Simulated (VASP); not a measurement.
Zn:

```
CELL_PARAMETERS angstrom
3.05774 0.00000 0.00000
0.79163 4.09535 0.00000
0.44155 0.18310 5.06063
ATOMIC_POSITIONS crystal
Zn 0.76973 0.25776 0.87408
Zn 0.23027 0.74224 0.12592
Zn 0.25560 0.75244 0.62433
Zn 0.74440 0.24756 0.37567
```

The cell was generated, and may not be a known phase.

```yaml
Program: VASP 6.6.1
Task: relaxation of cell and atoms
Functional: PBE
Potentials_or_basis: VASP PAW PBE potentials, release 64 (Zn)
Cutoff: 600 eV
k_mesh: 16 × 12 × 10
Occupations: gaussian, width 0.1 eV
Spin: no spin polarisation
```

At the start: pressure 0.1 GPa; volume 15.84 Å³/atom.

Q: Where does the relaxation end?

A: Over 28 steps the energy falls by 13.1 meV/atom and the volume is 15.66 Å³/atom (-1.1 %); space group P-1 (No. 2, to 0.1 Å) before and after.

Step by step:
```
step  energy change (eV)  largest force (eV/Å)  pressure (GPa)  volume (Å³)
   1              0.0000                0.0112            0.09        63.37
   2             -0.0311                0.0128           -0.49        63.44
   3             -0.0387                0.0159           -0.74        63.47
   4             -0.0440                0.0150            0.08        62.71
   5             -0.0444                0.0149            0.36        62.49
   6             -0.0465                0.0143            0.19        62.64
   7             -0.0475                0.0150           -0.03        62.84
   8             -0.0485                0.0146           -0.15        62.85
   9             -0.0504                0.0160           -0.30        62.89
  10             -0.0511                0.0157            0.05        62.58
  11             -0.0512                0.0157            0.08        62.52
  12             -0.0511                0.0154            0.18        62.40
  13             -0.0512                0.0160            0.20        62.47
  14             -0.0512                0.0159            0.15        62.49
  15             -0.0515                0.0148            0.07        62.55
  16             -0.0516                0.0144           -0.02        62.62
  17             -0.0516                0.0143           -0.09        62.64
  18             -0.0518                0.0133            0.06        62.55
  19             -0.0518                0.0128            0.09        62.51
  20             -0.0520                0.0115            0.01        62.62
  21             -0.0520                0.0110            0.00        62.64
  22             -0.0520                0.0110           -0.01        62.70
  23             -0.0521                0.0095           -0.08        62.76
  24             -0.0522                0.0085           -0.12        62.83
  25             -0.0523                0.0079           -0.08        62.74
  26             -0.0523                0.0069            0.23        62.56
  27             -0.0523                0.0080            0.06        62.66
  28             -0.0524                0.0057            0.04        62.65
```

Final structure:
```xyz
4
Lattice="3.0134 0.0090 -0.0930 0.7908 3.9735 -0.0634 0.2716 0.1292 5.2257" Properties=species:S:1:pos:R:3 pbc="T T T"
Zn    2.7246    1.1279    4.4858
Zn    1.3511    2.9839    0.5835
Zn    1.5070    3.0593    3.1952
Zn    2.5687    1.0525    1.8740
```

Timing: the PBE cell relaxation behind this (4 atoms in its input) took 67 min of wall time on 4 MPI ranks of AMD EPYC 9R45 (Zen 5). The command was `mpirun -np 4 vasp_std > vasp.out`. The host was shared, so the time is rough.
